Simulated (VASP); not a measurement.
# KSi54 (a cell with a defect) in VASP: a series of runs

The runs below take KSi54 (a cell with a defect) through single point, with PBE.

Everything below comes from runs of VASP 6.6.1. Logs are shortened: lines on timing, memory, paths and dates and some standing lists are left out, and cuts for length are marked.

## (1) The cell of the first run

The cell holds a defect, 55 atoms: a = 11.604 Å, b = 11.604 Å, c = 11.604 Å, α = 60.00°, β = 60.00°, γ = 60.00°.

## (2) Single point, PBE

File INCAR:

```
PREC     = Accurate       # precision mode
ENCUT    = 520            # plane-wave cutoff, eV
EDIFF    = 1E-6           # SCF threshold, eV
ISMEAR   = 0              # smearing method
SIGMA    = 0.02           # smearing width, eV
LREAL    = Auto         
LASPH    = T              # aspherical terms in the spheres
NELM     = 60             # most SCF steps
ALGO     = Normal         # electronic algorithm
ISIF     = 2              # what is computed and relaxed
LWAVE    = F              # write WAVECAR
LCHARG   = F              # write CHGCAR
GGA      = PE             # functional
NELECT   = 224.0        
NBANDS   = 146            # bands
LUSENCCL = F
```

File KPOINTS:

```
Automatic mesh
0
Gamma
  2 2 2
```

File POSCAR:

```
KSi54
1.0
    8.2051406440      0.0000000000      8.2051406440
    8.2051406440      8.2051406440      0.0000000000
    0.0000000000      8.2051406440      8.2051406440
Si K
54 1
Direct
    0.2459988911      0.2460057161      0.2459870693
    0.2522778816      0.5725003024      0.2522639879
    0.2518045198      0.9126878898      0.2517909917
    0.5724923805      0.2522844629      0.2522649629
    0.5828853773      0.5828919585      0.2502147847
    0.5822808782      0.9161261002      0.2506090498
    0.9126810039      0.2518109183      0.2517911745
    0.9161197018      0.5822878860      0.2506085013
    0.9083088058      0.9083173371      0.2776442963
    0.2522783691      0.2522842191      0.5724809243
    0.2502277644      0.5828923851      0.5828716664
    0.2506219076      0.9161256737      0.5822683860
    0.5828858039      0.2502343456      0.5828717882
    0.5827964087      0.5828027462      0.5827826368
    0.5818612023      0.9172606938      0.5818490148
    0.9161193971      0.2506286716      0.5822683251
    0.9172556970      0.5818672960      0.5818476742
    0.9179243022      0.9179310053      0.5867165730
    0.2518050683      0.2518114058      0.9126674758
    0.2506218466      0.5822877032      0.9161053815
    0.2776589822      0.9083156918      0.9082982637
    0.5822806954      0.2506290982      0.9161054424
    0.5818613851      0.5818684538      0.9172411329
    0.5867308933      0.9179304569      0.9179108350
    0.9083074043      0.2776669041      0.9082981418
    0.9179241194      0.5867366215      0.9179109569
    0.9160942909      0.9161018471      0.9160829565
    0.1626744206      0.1626811237      0.1626610143
    0.1657321378      0.4958366561      0.1657178785
    0.1761610876      0.8176418652      0.1761481689
    0.4958295265      0.1657386581      0.1657181831
    0.4999404858      0.4999469452      0.1665881256
    0.5007427878      0.8321068823      0.1672211434
    0.8176338214      0.1761685220      0.1761481689
    0.8321002401      0.5007493081      0.1672212043
    0.8305620581      0.8305692487      0.1748115678
    0.1657317113      0.1657380487      0.4958181921
    0.1666023849      0.4999465796      0.4999262265
    0.1672343668      0.8321074307      0.5007289550
    0.4999406077      0.1666076255      0.4999270796
    0.4996243426      0.4996309238      0.4996111801
    0.4997248893      0.8320670292      0.4997119706
    0.8321009104      0.1672411308      0.5007291378
    0.8320608136      0.4997315924      0.4997113612
    0.8281644758      0.8281704476      0.5183839235
    0.1761616361      0.1761691923      0.8176220605
    0.1672343058      0.5007491252      0.8320866511
    0.1748252178      0.8305679081      0.8305493831
    0.5007428487      0.1672409480      0.8320867120
    0.4997248284      0.4997320190      0.8320468589
    0.5183972688      0.8281708742      0.8281517398
    0.8305607784      0.1748325912      0.8305494440
    0.8281638055      0.5184053125      0.8281502773
    0.8348327953      0.8348385235      0.8348187797
    0.0090208082      0.0090283644      0.0090035020
```

Potentials or basis: VASP PAW PBE potentials, release 64 (Si, K_sv).

Started as:

```sh
cat potpaw_PBE.64/Si/POTCAR potpaw_PBE.64/K_sv/POTCAR > POTCAR
mpirun -np 1 vasp_std > vasp.out
```

OUTCAR:

```text
PREC = Accurate
   ENCUT = 520
   EDIFF = 1E-6
   ISMEAR = 0
   LREAL = Auto
   LASPH = T
   NELM = 60
   ISIF = 2
   GGA = PE
   NELECT = 224.0

 ion  position               nearest neighbor table
   1  0.246  0.246  0.246-  31 2.37  29 2.37  37 2.37  28 2.37
   2  0.252  0.573  0.252-  30 2.33  38 2.35  32 2.35  29 2.37
   3  0.252  0.913  0.252-  30 2.34  39 2.36  33 2.36  28 2.37
   4  0.572  0.252  0.252-  34 2.33  40 2.35  32 2.35  31 2.37
   5  0.583  0.583  0.250-  35 2.36  33 2.36  41 2.36  32 2.36
   6  0.582  0.916  0.251-  36 2.35  33 2.36  42 2.36  31 2.37
   7  0.913  0.252  0.252-  34 2.34  43 2.36  35 2.36  28 2.37
   8  0.916  0.582  0.251-  36 2.35  35 2.36  44 2.36  29 2.37
   9  0.908  0.908  0.278-  45 2.28  36 2.45  34 2.54  30 2.54  55 2.56
  10  0.252  0.252  0.572-  46 2.33  40 2.35  38 2.35  37 2.37
  11  0.250  0.583  0.583-  47 2.36  39 2.36  41 2.36  38 2.36
  12  0.251  0.916  0.582-  48 2.35  39 2.36  42 2.36  37 2.37
  13  0.583  0.250  0.583-  49 2.36  43 2.36  41 2.36  40 2.36
  14  0.583  0.583  0.583-  50 2.36  42 2.36  44 2.36  41 2.36
  15  0.582  0.917  0.582-  51 2.34  45 2.34  40 2.36  42 2.36
  16  0.916  0.251  0.582-  52 2.35  43 2.36  44 2.36  37 2.37
  17  0.917  0.582  0.582-  53 2.34  45 2.34  38 2.36  44 2.36
[... 22 lines left out ...]
  40  0.500  0.167  0.500-   4 2.35  10 2.35  15 2.36  13 2.36
  41  0.500  0.500  0.500-   5 2.36  11 2.36  13 2.36  14 2.36
  42  0.500  0.832  0.500-   6 2.36  12 2.36  14 2.36  15 2.36
  43  0.832  0.167  0.501-  16 2.36   7 2.36  13 2.36  18 2.36
  44  0.832  0.500  0.500-   8 2.36  16 2.36  14 2.36  17 2.36
  45  0.828  0.828  0.518-   9 2.28  17 2.34  15 2.34  18 2.35
  46  0.176  0.176  0.818-  10 2.33  19 2.34  21 2.54  25 2.54  55 2.76
  47  0.167  0.501  0.832-  20 2.36  19 2.36  11 2.36  26 2.36
  48  0.175  0.831  0.831-  20 2.35  12 2.35  27 2.45  21 2.45  55 2.93
  49  0.501  0.167  0.832-  22 2.36  19 2.36  13 2.36  24 2.36
  50  0.500  0.500  0.832-  22 2.36  20 2.36  14 2.36  23 2.36
  51  0.518  0.828  0.828-  21 2.28  23 2.34  15 2.34  24 2.35
  52  0.831  0.175  0.831-  22 2.35  16 2.35  27 2.45  25 2.45  55 2.93
  53  0.828  0.518  0.828-  25 2.28  23 2.34  17 2.34  26 2.35
  54  0.835  0.835  0.835-  27 2.31  26 2.35  24 2.35  18 2.35
  55  0.009  0.009  0.009-  21 2.56  25 2.56   9 2.56  27 2.64  46 2.76  34 2.76  30 2.76  52 2.93
                            48 2.93  36 2.93

  LATTYP: Found a face centered cubic cell.
 ALAT       =    16.4102812880

  Lattice vectors:

 A1 = (   8.2051406440,   0.0000000000,   8.2051406440)
 A2 = (   8.2051406440,   8.2051406440,   0.0000000000)
 A3 = (   0.0000000000,   8.2051406440,   8.2051406440)

Analysis of symmetry for initial positions (statically):
=====================================================================
 Subroutine PRICEL returns:
 Original cell was already a primitive cell.

 Routine SETGRP: Setting up the symmetry group for a
 face centered cubic supercell.

 Subroutine GETGRP returns: Found  6 space group operations
 (whereof  1 operations were pure point group operations)
 out of a pool of 48 trial point group operations.

The static configuration has the point symmetry C_1 .
 The point group associated with its full space group is C_3v.

Analysis of symmetry for dynamics (positions and initial velocities):
=====================================================================
 Subroutine PRICEL returns:
 Original cell was already a primitive cell.

 Routine SETGRP: Setting up the symmetry group for a
 face centered cubic supercell.

 Subroutine GETGRP returns: Found  6 space group operations
 (whereof  1 operations were pure point group operations)
 out of a pool of 48 trial point group operations.

The dynamic configuration has the point symmetry C_1 .
 The point group associated with its full space group is C_3v.

 Subroutine INISYM returns: Found  6 space group operations
 (whereof  1 operations are pure point group operations),
 and found     1 'primitive' translations

[... 45 lines left out ...]
   PSTRESS=    0.0 pullay stress
   NELECT =     224.0000    total number of electrons
   NUPDOWN=      -1.0000    fix difference up-down
   EMIN   =  10.00;   EMAX   =-10.00  energy-range for DOS
   EFERMI =   0.00;   METHOD = LEGACY
   ISMEAR =     0;   SIGMA  =   0.02  broadening in eV -4-tet -1-fermi 0-gaus
   EFERMI_NEDOS =   21; number of points for ismear=-14 and -15
   IALGO  =     38    algorithm
   IMIX   =      4    mixing-type and parameters
     AMIX     =   0.40;   BMIX     =  1.00
     AMIX_MAG =   1.60;   BMIX_MAG =  1.00
  volume/ion in A,a.u.               =      20.09       135.56
  Fermi-wavevector in a.u.,A,eV,Ry     =   0.961748  1.817441 12.584845  0.924960
  Thomas-Fermi vector in A             =   2.091147
   LORBIT       =      0    0 simple, 1 ext, 2 COOP (PROOUT), +10 PAW based schemes
   GGA     = PE    functional components
   LHFCALC =     F    Hartree Fock is set to
   AEXX    =    0.0000 exact exchange contribution
   IVDW    =     0    specifies the selected vdW correction
   LEPSILON=     F    determine dielectric tensor
   LRPA    =     F    only Hartree local field effects (RPA)
 non-spin polarized calculation
 Gauss-broadening in eV      SIGMA  =   0.02
  energy-cutoff  :      520.00
  volume of cell :     1104.81
 maximum number of plane-waves:     29794
 NGX is ok and might be reduce to    90

 number of electron     224.0000005 magnetization

 Free energy of the ion-electron system (eV)
  ---------------------------------------------------
  ext. energy  EPLUGINS =         0.00000000
  ---------------------------------------------------
  free energy    TOTEN  =      -295.00020975 eV

  energy without entropy =     -295.00020975  energy(sigma->0) =     -295.00020975

 E-fermi :   5.8166     XC(G=0):  -9.3874

 val. band max:        5.7018794195   @ k =   0.0000   0.0000   0.0000
 cond. band min:       6.3434237702   @ k =   0.0000   0.0000   0.0000
 fundamental gap:      0.6415443507
 Fermi energy:         5.8165975640

 k-point     1 :       0.0000    0.0000    0.0000
  band No.  band energies     occupation
      1     -24.2530      2.00000
      2      -8.5078      2.00000
      3      -8.5077      2.00000
      4      -8.3215      2.00000
      5      -6.0982      2.00000
      6      -4.8686      2.00000
[... 497 lines left out ...]
    123       7.7542      0.00000
    124       7.7974      0.00000
 [bands above 124 left out]

------------------------ aborting loop because EDIFF is reached ----------------------------------------

  FORCE on cell =-STRESS in cart. coord.  units (eV):
  Direction    XX          YY          ZZ          XY          YZ          ZX
  --------------------------------------------------------------------------------------
  -------------------------------------------------------------------------------------
  Total        5.5489262      5.5489262      5.5489262     -1.1490090     -1.1490090     -1.1490090
  in kB        8.0469527      8.0469527      8.0469527     -1.6662722     -1.6662722     -1.6662722
  external PRESSURE =       8.0469527 kB  Pullay stress =       0.0000000 kB

 VOLUME and BASIS-vectors are now :
 -----------------------------------------------------------------------------
  energy-cutoff  :      520.00
  volume of cell :     1104.81
      direct lattice vectors                 reciprocal lattice vectors
     8.205140644  0.000000000  8.205140644     0.060937408 -0.060937408  0.060937408
     8.205140644  8.205140644  0.000000000     0.060937408  0.060937408 -0.060937408
     0.000000000  8.205140644  8.205140644    -0.060937408  0.060937408  0.060937408

 POSITION                                       TOTAL-FORCE (eV/Angst)
 -----------------------------------------------------------------------------------
      4.03697      4.03687      4.03681         0.051336      0.051336      0.051336
      6.76742      6.76731      4.13984         0.070093      0.070093     -0.052697
      9.55482      9.55471      4.13207         0.041639      0.041639      0.022555
      6.76741      4.13990      6.76725         0.070093     -0.052697      0.070093
      9.56537      6.83576      6.83570        -0.006729     -0.002546     -0.002546
     12.29464      9.57323      6.83398        -0.004440      0.012304      0.009451
[... 47 lines left out ...]
     13.69989     13.69977     13.69973        -0.066772     -0.066772     -0.066772
      0.14810      0.14795      0.14789        -0.456020     -0.456020     -0.456020
 -----------------------------------------------------------------------------------
    total drift:                                0.059727     -0.034164     -0.051261

  FREE ENERGIE OF THE ION-ELECTRON SYSTEM (eV)
  ---------------------------------------------------
  free  energy   TOTEN  =      -295.0002097498 eV

  energy  without entropy=     -295.0002097498  energy(sigma->0) =     -295.00020975
```

Wall time 2.5 min (1 × NVIDIA H100 80GB with 1 thread of AMD EPYC 7R13 (Zen 3), shared host); peak memory 2.1 GiB.

What came out:

| Property | Result |
| --- | --- |
| Free energy | -295.0002 eV |
| Largest force | 0.790 eV/Å |

Forces on the atoms (eV/Å):
```
Si   0.051  0.051  0.051
Si   0.070  0.070 -0.053
Si   0.042  0.042  0.023
Si   0.070 -0.053  0.070
Si  -0.007 -0.003 -0.003
Si  -0.004  0.012  0.009
Si   0.042  0.023  0.042
Si  -0.004  0.009  0.012
Si   0.094  0.022  0.022
Si  -0.053  0.070  0.070
Si  -0.003 -0.007 -0.003
Si   0.012 -0.004  0.009
Si  -0.003 -0.003 -0.007
Si   0.002  0.002  0.002
Si   0.011  0.011  0.004
Si   0.012  0.009 -0.004
Si   0.011  0.004  0.011
Si   0.011 -0.018 -0.018
Si   0.023  0.042  0.042
Si   0.009 -0.004  0.012
Si   0.022  0.094  0.022
Si   0.009  0.012 -0.004
Si   0.004  0.011  0.011
Si  -0.018  0.011 -0.018
Si   0.022  0.022  0.094
Si  -0.018 -0.018  0.011
Si  -0.149 -0.149 -0.149
Si   0.048  0.048  0.048
Si   0.032  0.032  0.009
Si   0.114  0.114 -0.057
Si   0.032  0.009  0.032
Si  -0.011  0.003  0.003
Si   0.010  0.003  0.019
Si   0.114 -0.057  0.114
Si   0.010  0.019  0.003
Si  -0.071 -0.013 -0.013
Si   0.009  0.032  0.032
Si   0.003 -0.011  0.003
Si   0.003  0.010  0.019
Si   0.003  0.003 -0.011
Si   0.002  0.002  0.002
Si   0.007  0.007  0.003
Si   0.003  0.019  0.010
Si   0.007  0.003  0.007
Si   0.032 -0.021 -0.021
Si  -0.057  0.114  0.114
Si   0.019  0.010  0.003
Si  -0.013 -0.071 -0.013
Si   0.019  0.003  0.010
Si   0.003  0.007  0.007
Si  -0.021  0.032 -0.021
Si  -0.013 -0.013 -0.071
Si  -0.021 -0.021  0.032
Si  -0.067 -0.067 -0.067
K   -0.456 -0.456 -0.456
```

Caveat: the cell carries a net charge on a neutralising background, which shifts energy and pressure; the cell is charged against a uniform background, so pressure and absolute levels hang on convention.

## (3) Single point, PBE

File INCAR:

```
PREC = Accurate
ENCUT = 520
EDIFF = 1E-6
ISMEAR = 0
SIGMA = 0.02
LREAL = Auto
LASPH = T
NELM = 100
ALGO = Normal
ISIF = 2
LWAVE = F
LCHARG = F
GGA = PE
NELECT = 224.0
NBANDS = 146
LUSENCCL = F
```

KPOINTS is that of step 2.

File POSCAR:

```
KSi54
1.0
    8.2051406440      0.0000000000      8.2051406440
    8.2051406440      8.2051406440      0.0000000000
    0.0000000000      8.2051406440      8.2051406440
Si K
54 1
Direct
    0.2447425446      0.2447474196      0.2447042759
    0.2543328738      0.5660313700      0.2542949707
    0.2512226895      0.9105814055      0.2511857614
    0.5660255200      0.2543376269      0.2542957020
    0.5832216908      0.5832266877      0.2504399485
    0.5829498491      0.9161664408      0.2501862660
    0.9105761040      0.2512279910      0.2511855786
    0.9161618705      0.5829545412      0.2501860832
    0.9049032579      0.9049089860      0.2815873122
    0.2543333004      0.2543375660      0.5659886529
    0.2504776687      0.5832263830      0.5831844581
    0.2502236816      0.9161671720      0.5829118241
    0.5832218127      0.2504818734      0.5831847628
    0.5829860459      0.5829907990      0.5829492397
    0.5819401772      0.9170524098      0.5819032491
    0.9161625408      0.2502284347      0.5829120679
    0.9170484488      0.5819446256      0.5819023350
    0.9176669635      0.9176718385      0.5887800965
    0.2512222020      0.2512276863      0.9105396024
    0.2502230113      0.5829545412      0.9161242112
    0.2816241184      0.9049083766      0.9048674267
    0.5829500928      0.2502279472      0.9161241502
    0.5819402381      0.5819453568      0.9170103020
    0.5888169636      0.9176723869      0.9176302183
    0.9049027094      0.2816299074      0.9048673657
    0.9176668416      0.5888226308      0.9176295479
    0.9206694715      0.9206739808      0.9206308371
    0.1612116181      0.1612172243      0.1611752994
    0.1655583443      0.4943368647      0.1655206850
    0.1793083219      0.8078668347      0.1792701751
    0.4943320506      0.1655629146      0.1655206241
    0.5005951974      0.5005999505      0.1662329824
    0.5005216459      0.8325310676      0.1669406485
    0.8078606190      0.1793133188      0.1792711501
    0.8325260098      0.5005270693      0.1669399782
    0.8322496586      0.8322545336      0.1744029215
    0.1655589537      0.1655635849      0.4942937210
    0.1662708854      0.5006000723      0.5005576599
    0.1669773328      0.8325305801      0.5004849616
    0.5005955630      0.1662749073      0.5005580255
    0.4998220235      0.4998261673      0.4997843642
    0.4996388457      0.8322781164      0.4996015520
    0.8325260707      0.1669824515      0.5004848397
    0.8322733023      0.4996435379      0.4996013692
    0.8274321909      0.8274365784      0.5208152651
    0.1793086875      0.1793127094      0.8078239347
    0.1669770891      0.5005266428      0.8324885333
    0.1744400934      0.8322547774      0.8322119993
    0.5005211584      0.1669826953      0.8324891426
    0.4996385410      0.4996434160      0.8322364962
    0.5208521323      0.8274371269      0.8273952019
    0.8322500243      0.1744449684      0.8322121212
    0.8274320081      0.5208578604      0.8273941051
    0.8378526705      0.8378581548      0.8378154986
    0.0241370025      0.0241430962      0.0240998307
```

Potentials or basis: VASP PAW PBE potentials, release 64 (Si, K_sv).

Started as:

```sh
cat potpaw_PBE.64/Si/POTCAR potpaw_PBE.64/K_sv/POTCAR > POTCAR
mpirun -np 1 vasp_std > vasp.out
```

It took 2.2 min on 1 × NVIDIA H100 80GB with 1 thread of AMD EPYC 7R13 (Zen 3), shared host; peak memory 2.1 GiB.

It converged, with:

```yaml
Free_energy: -294.2548 eV
Largest_force: 1.627 eV/Å
```

Forces on the atoms (eV/Å):
```
Si   0.014  0.014  0.014
Si   0.062  0.062 -0.064
Si   0.053  0.053  0.046
Si   0.062 -0.064  0.062
Si   0.003  0.001  0.001
Si   0.004  0.005  0.012
Si   0.053  0.046  0.053
Si   0.004  0.012  0.005
Si   0.089  0.082  0.082
Si  -0.064  0.062  0.062
Si   0.001  0.003  0.001
Si   0.005  0.004  0.012
Si   0.001  0.001  0.003
Si   0.000  0.000  0.000
Si   0.005  0.005 -0.005
Si   0.005  0.012  0.004
Si   0.005 -0.005  0.005
Si   0.010  0.004  0.004
Si   0.046  0.053  0.053
Si   0.012  0.004  0.005
Si   0.082  0.089  0.082
Si   0.012  0.005  0.004
Si  -0.005  0.005  0.005
Si   0.004  0.010  0.004
Si   0.082  0.082  0.089
Si   0.004  0.004  0.010
Si  -0.071 -0.071 -0.071
Si   0.023  0.023  0.023
Si   0.017  0.017  0.012
Si   0.146  0.146 -0.003
Si   0.017  0.012  0.017
Si  -0.010  0.002  0.002
Si   0.009  0.002  0.021
Si   0.146 -0.003  0.146
Si   0.009  0.021  0.002
Si  -0.034  0.025  0.025
Si   0.012  0.017  0.017
Si   0.002 -0.010  0.002
Si   0.002  0.009  0.021
Si   0.002  0.002 -0.010
Si   0.000  0.000  0.000
Si   0.003  0.003 -0.004
Si   0.002  0.021  0.009
Si   0.003 -0.004  0.003
Si   0.009  0.018  0.018
Si  -0.003  0.146  0.146
Si   0.021  0.009  0.002
Si   0.025 -0.034  0.025
Si   0.021  0.002  0.009
Si  -0.004  0.003  0.003
Si   0.018  0.009  0.018
Si   0.025  0.025 -0.034
Si   0.018  0.018  0.009
Si  -0.016 -0.016 -0.016
K   -0.939 -0.939 -0.939
```

Levels at points of the mesh, in eV from the Fermi level:
| k point | band 108 | band 109 | band 110 | band 111 | band 112 | band 113 | band 114 | band 115 | band 116 | band 117 |
| --- | --- | --- | --- | --- | --- | --- | --- | --- | --- | --- |
| (0.00, 0.00, 0.00) | -0.84 | -0.84 | -0.17 | -0.13 | -0.13 | 0.48 | 0.48 | 0.63 | 0.63 | 0.63 |
| (0.50, 0.00, 0.00) | -1.05 | -0.59 | -0.58 | -0.56 | -0.40 | 0.82 | 0.90 | 0.95 | 0.95 | 0.95 |
| (0.50, 0.50, 0.50) | -1.13 | -0.58 | -0.58 | -0.54 | -0.54 | 0.75 | 0.75 | 0.83 | 1.02 | 1.02 |
| (0.50, 0.50, 0.00) | -1.11 | -0.74 | -0.71 | -0.68 | -0.47 | 0.58 | 0.65 | 1.51 | 1.59 | 1.68 |

Caveat: the cell carries a net charge on a neutralising background, which shifts energy and pressure; the cell is charged against a uniform background, so pressure and absolute levels hang on convention.
